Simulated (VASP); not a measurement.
# TaN (P2_1) in VASP: single point with PBEsol

Aim: the single point of TaN with PBEsol.

All numbers are computed with VASP 6.6.1; they aren't measurements. Logs are shortened: lines on timing, memory, paths and dates and some standing lists are left out, and cuts for length are marked.

**1. The cell of the first run**

It takes space group P2_1 (No. 4, monoclinic). The conventional cell has a = 2.889 Å, b = 5.860 Å, c = 2.889 Å, α = 90.00°, β = 120.00°, γ = 90.00°. Within 3.0 Å of Ta (site symmetry 1) lie 6 N at 2.14 to 2.30 Å and 8 Ta at 2.89 to 2.94 Å. N (site symmetry 1) has 6 Ta at 2.14 to 2.30 Å and 6 N at 2.89 Å within 2.9 Å.

**2. Single point, PBEsol (atoms displaced along several vibrational modes)**

Input file INCAR:

```
SYSTEM = TaN
PREC     = Accurate       ! precision mode
ENCUT    = 700            ! plane-wave cutoff, eV
EDIFF    = 1E-6           ! SCF threshold, eV
ISMEAR   = 0              ! smearing method
SIGMA    = 0.15           ! smearing width, eV
LREAL    = .False.        ! projectors in reciprocal space
LASPH    = .True.         ! aspherical terms in the spheres
NELM     = 120            ! most SCF steps
ALGO     = Normal         ! electronic algorithm
ISIF     = 2              ! what is computed and relaxed
LWAVE    = .False.        ! write WAVECAR
LCHARG   = .False.        ! write CHGCAR
GGA      = PS             ! functional
NBANDS   = 26             ! bands
GGA_COMPAT= .False.
```

Input file KPOINTS:

```
regular mesh
0
Gamma
  15 15 8
  0 0 0
```

Input file POSCAR:

```
TaN
1.0
    2.8891806446      0.0000000000      0.0000000000
   -1.4445903223      2.5021038344      0.0000000000
    0.0000000000      0.0000000000      5.8600190937
Ta N
2 2
Direct
   -0.0422295047     -0.0189040916      0.0000000000
    0.0422295047      0.0189040916      0.5000000000
    0.3333333333      0.6666666667      0.2500000000
    0.6666666667      0.3333333333      0.7500000000
```

Potentials or basis: VASP PAW PBE potentials, release 64 (Ta_sv_GW, N).

Started as:

```
$ cat potpaw_PBE.64/Ta_sv_GW/POTCAR potpaw_PBE.64/N/POTCAR > POTCAR
$ mpirun -np 1 vasp_std > vasp.out
```

OUTCAR:

```text
SYSTEM = TaN
   PREC = Accurate
   ENCUT = 700
   EDIFF = 1E-6
   ISMEAR = 0
   LREAL = .False.
   LASPH = .True.
   NELM = 120
   ISIF = 2
   GGA = PS

 ion  position               nearest neighbor table
   1  0.958  0.981  0.000-   3 2.14   4 2.18   4 2.19   3 2.26   3 2.27   4 2.30   2 2.94   2 2.94

   2  0.042  0.019  0.500-   4 2.14   3 2.18   3 2.19   4 2.26   4 2.27   3 2.30   1 2.94   1 2.94

   3  0.333  0.667  0.250-   1 2.14   2 2.18   2 2.19   1 2.26   1 2.27   2 2.30
   4  0.667  0.333  0.750-   2 2.14   1 2.18   1 2.19   2 2.26   2 2.27   1 2.30

  LATTYP: Found a hexagonal cell.
 ALAT       =     2.8891806446
 C/A-ratio  =     2.0282633087

  Lattice vectors:

 A1 = (   2.8891806446,   0.0000000000,   0.0000000000)
 A2 = (  -1.4445903223,   2.5021038344,   0.0000000000)
 A3 = (   0.0000000000,   0.0000000000,   5.8600190937)

Analysis of symmetry for initial positions (statically):
=====================================================================
 Subroutine PRICEL returns:
 Original cell was already a primitive cell.

 Routine SETGRP: Setting up the symmetry group for a
 hexagonal supercell.

 Subroutine GETGRP returns: Found  2 space group operations
 (whereof  1 operations were pure point group operations)
 out of a pool of 24 trial point group operations.

The static configuration has the point symmetry C_1 .
 The point group associated with its full space group is C_2 .

Analysis of symmetry for dynamics (positions and initial velocities):
=====================================================================
 Subroutine PRICEL returns:
 Original cell was already a primitive cell.

 Routine SETGRP: Setting up the symmetry group for a
 hexagonal supercell.

 Subroutine GETGRP returns: Found  2 space group operations
 (whereof  1 operations were pure point group operations)
 out of a pool of 24 trial point group operations.

The dynamic configuration has the point symmetry C_1 .
 The point group associated with its full space group is C_2 .

 Subroutine INISYM returns: Found  2 space group operations
 (whereof  1 operations are pure point group operations),
 and found     1 'primitive' translations

----------------------------------------------------------------------------------------

                                     Primitive cell

  volume of cell :      42.3623

  direct lattice vectors                    reciprocal lattice vectors
     2.889180645  0.000000000  0.000000000     0.346118891  0.199831835  0.000000000
    -1.444590322  2.502103834  0.000000000     0.000000000  0.399663670  0.000000000
     0.000000000  0.000000000  5.860019094     0.000000000  0.000000000  0.170647908

  length of vectors
     2.889180645  2.889180645  5.860019094     0.399663670  0.399663670  0.170647908

  position of ions in fractional coordinates (direct lattice)
     0.957770495  0.981095908  0.000000000
     0.042229505  0.018904092  0.500000000
     0.333333333  0.666666667  0.250000000
     0.666666667  0.333333333  0.750000000

  ion indices of the primitive-cell ions
   primitive index   ion index
                 1           1
                 2           2
                 3           3
                 4           4

----------------------------------------------------------------------------------------

 KPOINTS: regular mesh

Automatic generation of k-mesh.
 Grid dimensions read from file:
 generate k-points for:   15   15    8

 Generating k-lattice:

  Cartesian coordinates                     Fractional coordinates (reciprocal lattice)
     0.023074593  0.013322122  0.000000000     0.066666667  0.000000000  0.000000000
     0.000000000  0.026644245  0.000000000     0.000000000  0.066666667  0.000000000
     0.000000000  0.000000000  0.021330989     0.000000000  0.000000000  0.125000000

  Length of vectors
     0.026644245  0.026644245  0.021330989

  Shift w.r.t. Gamma in fractional coordinates (k-lattice)
     0.000000000  0.000000000  0.000000000

 Subroutine IBZKPT returns following result:
 ===========================================

 Found    565 irreducible k-points:

 Following reciprocal coordinates:
            Coordinates               Weight
  0.000000  0.000000  0.000000      1.000000
  0.066667 -0.000000  0.000000      2.000000
  0.000000  0.066667  0.000000      2.000000
 -0.066667  0.066667  0.000000      2.000000
  0.133333  0.000000  0.000000      2.000000
  0.000000  0.133333  0.000000      2.000000
[... 16 lines left out ...]
  0.066667  0.066667  0.000000      2.000000
 -0.066667  0.133333  0.000000      2.000000
 [... further k-points ...]
   k-points           NKPTS =    565   k-points in BZ     NKDIM =    565   number of bands    NBANDS=     26
   number of dos      NEDOS =    301   number of ions     NIONS =      4
   total plane-waves  NPLWV =  42336
   dimension x,y,z NGX =    28 NGY =   28 NGZ =   54
   dimension x,y,z NGXF=    56 NGYF=   56 NGZF=  108
   ions per type =               2   2
   NGX,Y,Z   is equivalent  to a cutoff of  16.11, 16.11, 15.32 a.u.
   NGXF,Y,Z  is equivalent  to a cutoff of  32.22, 32.22, 30.64 a.u.
 SYSTEM =  TaN
   PREC   = accura    normal or accurate (medium, high low for compatibility)
   ISTART =      0    job   : 0-new  1-cont  2-samecut
   ICHARG =      2    charge: 1-file 2-atom 10-const
   ISPIN  =      1    spin polarized calculation?
   LNONCOLLINEAR =      F non collinear calculations
   LSORBIT =      F    spin-orbit coupling
   LASPH  =      T    aspherical Exc in radial PAW
   ENCUT  =  700.0 eV  51.45 Ry    7.17 a.u.   6.23  6.23 12.64*2*pi/ulx,y,z
   NELM   =    120;   NELMIN=  2; NELMDL= -5     # of ELM steps
   EDIFF  = 0.1E-05   stopping-criterion for ELM
   LREAL  =      F    real-space projection
   EDIFFG = 0.1E-04   stopping-criterion for IOM
   NSW    =      0    number of steps for IOM
   IBRION =     -1    ionic relax: 0-MD 1-quasi-New 2-CG
   NFREE  =      0    steps in history (QN), initial steepest desc. (CG)
   ISIF   =      2    stress and relaxation
   ISYM   =      2    0-nonsym 1-usesym 2-fastsym
   POTIM  = 0.5000    time-step for ionic-motion
   TEBEG  =    0.0;   TEEND  =   0.0 temperature during run
   PSTRESS=    0.0 pullay stress
   NELECT =      36.0000    total number of electrons
   NUPDOWN=      -1.0000    fix difference up-down
   EMIN   =  10.00;   EMAX   =-10.00  energy-range for DOS
   EFERMI =   0.00;   METHOD = LEGACY
   ISMEAR =     0;   SIGMA  =   0.15  broadening in eV -4-tet -1-fermi 0-gaus
   EFERMI_NEDOS =   21; number of points for ismear=-14 and -15
   IALGO  =     38    algorithm
   IMIX   =      4    mixing-type and parameters
     AMIX     =   0.40;   BMIX     =  1.00
     AMIX_MAG =   1.60;   BMIX_MAG =  1.00
  volume/ion in A,a.u.               =      10.59        71.47
  Fermi-wavevector in a.u.,A,eV,Ry     =   1.550658  2.930318 32.715749  2.404540
  Thomas-Fermi vector in A             =   2.655290
   LORBIT       =      0    0 simple, 1 ext, 2 COOP (PROOUT), +10 PAW based schemes
   GGA     = PS    functional components
   LHFCALC =     F    Hartree Fock is set to
   AEXX    =    0.0000 exact exchange contribution
   IVDW    =     0    specifies the selected vdW correction
   LEPSILON=     F    determine dielectric tensor
   LRPA    =     F    only Hartree local field effects (RPA)
 non-spin polarized calculation
 Gauss-broadening in eV      SIGMA  =   0.15
  energy-cutoff  :      700.00
  volume of cell :       42.36
 maximum number of plane-waves:      1814
 NGX is ok and might be reduce to    28

 number of electron      36.0000000 magnetization

 Free energy of the ion-electron system (eV)
  ---------------------------------------------------
  ext. energy  EPLUGINS =         0.00000000
  ---------------------------------------------------
  free energy    TOTEN  =       -51.69486857 eV

  energy without entropy =      -51.68192220  energy(sigma->0) =      -51.68839538

 E-fermi :  12.5738     XC(G=0): -13.9671

 val. band max:       12.5733977240   @ k =  -0.2000   0.3333  -0.2500
 cond. band min:      12.5841225988   @ k =   0.0000   0.0000   0.1250
 fundamental gap:      0.0107248748
 Fermi energy:        12.5737599478

 k-point     1 :       0.0000    0.0000    0.0000
  band No.  band energies     occupation
      1     -55.8602      2.00000
      2     -55.8195      2.00000
      3     -22.9814      2.00000
      4     -22.1559      2.00000
      5     -21.8636      2.00000
      6     -21.8594      2.00000
[... 18 lines left out ...]
     25      16.7868      0.00000
     26      18.7001      0.00000

 k-point     2 :       0.0667   -0.0000    0.0000
  band No.  band energies     occupation
      1     -55.8561      2.00000
      2     -55.8155      2.00000
      3     -22.9683      2.00000
      4     -22.1487      2.00000
      5     -21.9207      2.00000
      6     -21.8716      2.00000
[... 18 lines left out ...]
     25      16.7274      0.00000
     26      18.5064      0.00000

 k-point     3 :       0.0000    0.0667    0.0000
  band No.  band energies     occupation
      1     -55.8561      2.00000
      2     -55.8155      2.00000
      3     -22.9684      2.00000
      4     -22.1486      2.00000
      5     -21.9174      2.00000
      6     -21.8748      2.00000
[... 18 lines left out ...]
     25      16.8150      0.00000
     26      18.5156      0.00000

 k-point     4 :      -0.0667    0.0667    0.0000
  band No.  band energies     occupation
      1     -55.8561      2.00000
      2     -55.8155      2.00000
      3     -22.9684      2.00000
      4     -22.1486      2.00000
      5     -21.9178      2.00000
      6     -21.8743      2.00000
[... 18 lines left out ...]
     25      16.8122      0.00000
     26      18.5147      0.00000
[... 496 lines left out ...]
      1     -55.7659      2.00000
      2     -55.7278      2.00000
      3     -23.0557      2.00000
      4     -22.9018      2.00000
      5     -22.6728      2.00000
      6     -22.1313      2.00000
[... 18 lines left out ...]
     25      19.3741      0.00000
     26      19.9181      0.00000

 k-point    23 :       0.0667    0.0667    0.0000
  band No.  band energies     occupation
      1     -55.8483      2.00000
      2     -55.8079      2.00000
      3     -22.9434      2.00000
      4     -22.1347      2.00000
      5     -22.0253      2.00000
      6     -21.9487      2.00000
[... 18 lines left out ...]
     25      16.9487      0.00000
     26      18.3198      0.00000

 k-point    24 :      -0.0667    0.1333    0.0000
  band No.  band energies     occupation
      1     -55.8483      2.00000
      2     -55.8078      2.00000
      3     -22.9437      2.00000
      4     -22.1343      2.00000
      5     -22.0221      2.00000
      6     -21.9431      2.00000
[... 18 lines left out ...]
     25      17.0517      0.00000
     26      18.3162      0.00000

 [... further k-points ...]
[... 5 lines left out ...]
  --------------------------------------------------------------------------------------
  -------------------------------------------------------------------------------------
  Total        0.4292095      0.3008080      0.8014408      0.0843723      0.0000000      0.0000000
  in kB       16.2330767     11.3768197     30.3111902      3.1910329      0.0000000      0.0000000
  external PRESSURE =      19.3070289 kB  Pullay stress =       0.0000000 kB

 VOLUME and BASIS-vectors are now :
 -----------------------------------------------------------------------------
  energy-cutoff  :      700.00
  volume of cell :       42.36
      direct lattice vectors                 reciprocal lattice vectors
     2.889180645  0.000000000  0.000000000     0.346118891  0.199831835  0.000000000
    -1.444590322  2.502103834  0.000000000     0.000000000  0.399663670  0.000000000
     0.000000000  0.000000000  5.860019094     0.000000000  0.000000000  0.170647908

 POSITION                                       TOTAL-FORCE (eV/Angst)
 -----------------------------------------------------------------------------------
      1.34989      2.45480      0.00000         1.365640      0.681895     -0.012819
      0.09470      0.04730      2.93001        -1.365640     -0.681895     -0.012819
     -0.00000      1.66807      1.46500        -0.054765     -0.041204      0.012819
      1.44459      0.83403      4.39501         0.054765      0.041204      0.012819
 -----------------------------------------------------------------------------------
    total drift:                                0.000000      0.000000      0.000016

  FREE ENERGIE OF THE ION-ELECTRON SYSTEM (eV)
  ---------------------------------------------------
  free  energy   TOTEN  =       -51.6948685660 eV

  energy  without entropy=      -51.6819222024  energy(sigma->0) =      -51.68839538
```

Run time: 11 min. Hardware: 1 thread of Intel Xeon 6975P-C (Granite Rapids), shared host; peak memory 0.89 GiB.

Results:

| Item | Value |
| --- | --- |
| Free energy | -51.6949 eV |
| Pressure | 1.9 GPa |
| Largest force | 1.526 eV/Å |
| Band gap on the k mesh | zero (bands 18 and 19 overlap by 0.95 eV) |

Forces in eV/Å, atoms in the order of the input:
```
Ta   1.366  0.682 -0.013
Ta  -1.366 -0.682 -0.013
N   -0.055 -0.041  0.013
N    0.055  0.041  0.013
```

Stress tensor (GPa, compression positive):
```
1.62 0.32 0.00
0.32 1.14 0.00
0.00 0.00 3.03
```

Levels at points of the mesh, in eV from the Fermi level:
| k point | band 16 | band 17 | band 18 | band 19 | band 20 | band 21 |
| --- | --- | --- | --- | --- | --- | --- |
| (0.00, 0.00, 0.00) | -2.16 | -2.12 | -0.30 | -0.26 | 0.56 | 0.63 |
| (0.00, 0.00, 0.50) | -3.97 | -0.68 | -0.68 | 1.00 | 1.00 | 1.01 |

Caveat: the cell differs from its parent crystal (atoms displaced along several vibrational modes); the PAW data sets were made with another functional, which shifts forces and pressure a little; spin-orbit coupling is left out, which moves the levels of the heavy elements.
